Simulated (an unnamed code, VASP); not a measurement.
# Si2W in VASP and in the unnamed code

INCAR

```
SYSTEM = Si2W
PREC = Accurate
ENCUT = 520
EDIFF = 1E-6
ISMEAR = 0
SIGMA = 0.15
LREAL = .FALSE.
LASPH = .TRUE.
NELM = 80
ALGO = Normal
ISIF = 2
LWAVE = .FALSE.
LCHARG = .FALSE.
GGA = PE
NBANDS = 18
```

The input KPOINTS:

```
Automatic mesh
0
G
  18 18 18
  0 0 0
```

Contents of POSCAR:

```
Si2W
1.0
   -1.7816808344      1.7816808344      3.6184156067
    1.7816808344     -1.7816808344      3.6184156067
    1.7816808344      1.7816808344     -3.6184156067
Si W
2 1
Direct
    0.3345726944      0.3345726944      0.0000000000
    0.6654273056      0.6654273056      0.0000000000
    0.0000000000      0.0000000000      0.0000000000
```

Input for the unnamed code:

```yaml
crystal:
  lattice:
    - [-1.7816808344, 1.7816808344, 3.6184156067]
    - [1.7816808344, -1.7816808344, 3.6184156067]
    - [1.7816808344, 1.7816808344, -3.6184156067]
  atoms:
    - { symbol: Si, position: [0.3345726944, 0.3345726944, 0.0] }
    - { symbol: Si, position: [0.6654273056, 0.6654273056, 0.0] }
    - { symbol: W, position: [0.0, 0.0, 0.0] }
basis:
  ecutwfc: 420
kpoints:
  mp_grid: { grid: [18, 18, 18] }
hamiltonian:
  xc: pbe
  pseudopotentials: { kind: paw, paw: { folder: soft_1 } }
scf:
  occupations: { method: gaussian, width: 0.15 }
output:
  forces: true
  stress: true
  eigenvalues: true
```

Alike in both runs: task single point; functional PBE; k mesh 18 × 18 × 18; occupations gaussian, width 0.15 eV; no spin polarisation.

|  | VASP | unnamed code |
| --- | --- | --- |
| version | VASP 6.6.1 | unnamed code |
| potentials or method | VASP PAW PBE potentials, release 64 (Si, W_sv) | scalar-relativistic, plane waves, PAW |
| plane-wave cutoff (eV) | 520 | 420 |
| valence electrons in the cell | 22 | 22 |

```csv
,VASP,unnamed code,unnamed code less VASP
gap on the k mesh at the Fermi level (eV),none,none,-
pressure (GPa),-9.1,-9.1,+0.04
"traceless stress, the component that is largest in VASP (GPa)",41.73,41.76,+0.026
rms of the force components (eV/Å),0.234,0.230,-0.0035
```

Atom by atom the forces differ by 0.003 eV/Å (rms over components). A gap of «none» marks a metal or a gap that the smearing closes. The functional is the same, so the differences come from potentials, cutoffs and numerics.

Spin-orbit coupling is off throughout.

Time and hardware:

- unnamed code: 17 s of wall time on 2 threads of an Arm Neoverse N1, started by `dft run input.yaml --threads 2 --pin off --max-ram 4096MiB --backend cpu --events-out ev --progress --plain --runs-dir out`.

Each time is that of a single run on a host shared with other jobs, which can slow it. A time includes anything else that the run computed. The unnamed code was a development build.
